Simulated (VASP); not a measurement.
SrSi2Ag2, 5 atoms in the cell. Symmetry: I4/mmm, No. 139, tetragonal system. Conventional cell: a = 4.075 Å, b = 4.075 Å, c = 10.002 Å, α = 90.00°, β = 90.00°, γ = 90.00°. Sr (site symmetry 4/mmm) has 10 Si at 3.09 to 3.89 Å and 8 Ag at 3.23 Å and 4 Sr at 4.07 Å within 4.1 Å. Within 2.9 Å of Si (site symmetry 4mm) lie 1 Si at 2.22 Å and 4 Ag at 2.47 Å. Within 3.3 Å of Ag (site symmetry -4m2) lie 4 Si at 2.47 Å and 4 Ag at 2.88 Å and 4 Sr at 3.23 Å. 

| Quantity | Value |
| --- | --- |
| Program | VASP 6.6.1 |
| Task | single point |
| Functional | PBEsol |
| Potentials or basis | VASP PAW PBE potentials, release 64 (Sr_sv, Si, Ag) |
| Cutoff | 520 eV |
| k mesh | 12 × 12 × 12 |
| Occupations | gaussian, width 0.1 eV |
| Spin | no spin polarisation |
| Dipole correction | no |
| Further INCAR settings | ALGO = Fast; EDIFF = 1e-06; NBANDS = 28 |

Potentials or basis: VASP PAW PBE potentials, release 64 (Sr_sv, Si, Ag).

Command:

```sh
$ cat potpaw_PBE.64/Sr_sv/POTCAR potpaw_PBE.64/Si/POTCAR potpaw_PBE.64/Ag/POTCAR > POTCAR
$ mpirun -np 1 vasp_std > vasp.out
```

Hardware: 1 thread of AMD EPYC 9R45 96-Core Processor (Zen 5), with other jobs on the host.

**Question.** How long does it take, and how much memory?

**Answer.** It took 9.4 min on 1 thread of AMD EPYC 9R45 96-Core Processor (Zen 5) (shared host), peak memory 0.57 GiB. Counts: scf iterations 16, k points 163.
